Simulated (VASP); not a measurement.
Crystal: LiH.

```
CELL_PARAMETERS angstrom
0.00000 1.95713 2.00299
1.95713 0.00000 2.00299
1.95713 1.95713 0.00000
ATOMIC_POSITIONS crystal
Li 0.00000 0.00000 0.00000
H 0.50000 0.50000 0.50000
```

This cell differs from its parent crystal: biaxial xy strain -2.3%.

Program: VASP 6.6.1. Alike in all runs: task single point; potentials or basis VASP PAW PBE potentials, release 64 (Li_sv, H); no spin polarisation; cell as given; cutoff (eV) 520.

Problem. Order these runs on this cell by their band gap on the k mesh, lowest first.
A. level PBE; k mesh 10 × 10 × 10; smearing fermi-dirac 0.02 eV
B. level HSE06; k mesh 8 × 8 × 8; smearing gaussian 0.01 eV; grid for exact exchange (PRECFOCK) Normal; share of exact exchange 0.25; screening parameter 0.2079 1/Å
C. level r2SCAN; k mesh 10 × 10 × 10; smearing gaussian 0.01 eV

Solution. A (2.67 eV), C (3.27 eV), B (3.65 eV).

A k mesh can miss the band edges.

Wall-clock times with 2 atoms in the input: PBE single point, 7.7 s; r2SCAN single point, 38 s; HSE06 single point, 4.1 min. They ran on one MPI rank of Intel Xeon 6975P-C (Granite Rapids). The times give a sense of scale, and aren't a controlled comparison. The hosts were shared with other jobs.
